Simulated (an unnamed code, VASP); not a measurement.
## Ga2O3 in VASP and in the unnamed code

```
CELL_PARAMETERS angstrom
2.52783 1.45944 4.54367
-2.52783 1.45944 4.54367
0.00000 -2.91888 4.54367
ATOMIC_POSITIONS crystal
Ga 0.35591 0.35591 0.35591
Ga 0.14409 0.14409 0.14409
Ga 0.64409 0.64409 0.64409
Ga 0.85591 0.85591 0.85591
O 0.55308 0.94692 0.25000
O 0.25000 0.55308 0.94692
O 0.94692 0.25000 0.55308
O 0.44692 0.05308 0.75000
O 0.75000 0.44692 0.05308
O 0.05308 0.75000 0.44692
```

Alike in both runs: functional PBE; k mesh 6 × 6 × 6; occupations gaussian, width 0.1 eV; no spin polarisation.

The unnamed code relaxed the structure, and its values are those at the end. VASP's run is a single point on that final structure, the one shown.

|  | VASP | unnamed code |
| --- | --- | --- |
| version | VASP 6.6.1 | unnamed code |
| potentials or method | VASP PAW PBE potentials, release 64 (Ga_d, O) | scalar-relativistic, plane waves |
| plane-wave cutoff (eV) | 600 | 1240 |
| valence electrons in the cell | 88 | 88 |

VASP gave:

- gap on the k mesh at the Fermi level (eV): 2.40
- least direct gap on the mesh (eV): 2.63
- pressure (GPa): 0.8
- rms of the force components (eV/Å): 0.001

Task: Which values does the unnamed code return?

Result: gap on the k mesh at the Fermi level (eV): 2.41; least direct gap on the mesh (eV): 2.64; pressure (GPa): 0.1; rms of the force components (eV/Å): 0.005.

Time and hardware:

|  | VASP | unnamed code |
| --- | --- | --- |
| wall time | not given | 124 s |
| run on | 1 core | 2 threads |
| processor | virtual AMD Turin | Intel Xeon at 2.7 GHz |
| launch command | `mpirun -np 1 vasp_std > vasp.out` | `dft run input.yaml --threads 2 --pin off --max-ram 5120MiB --backend cpu --events-out ev --progress --plain --runs-dir out` |

Each time is that of a single run on a host shared with other jobs, which can slow it. The unnamed code's time covers its whole relaxation, of 5 steps. The unnamed code was a development build. These times show the scale of the cost.
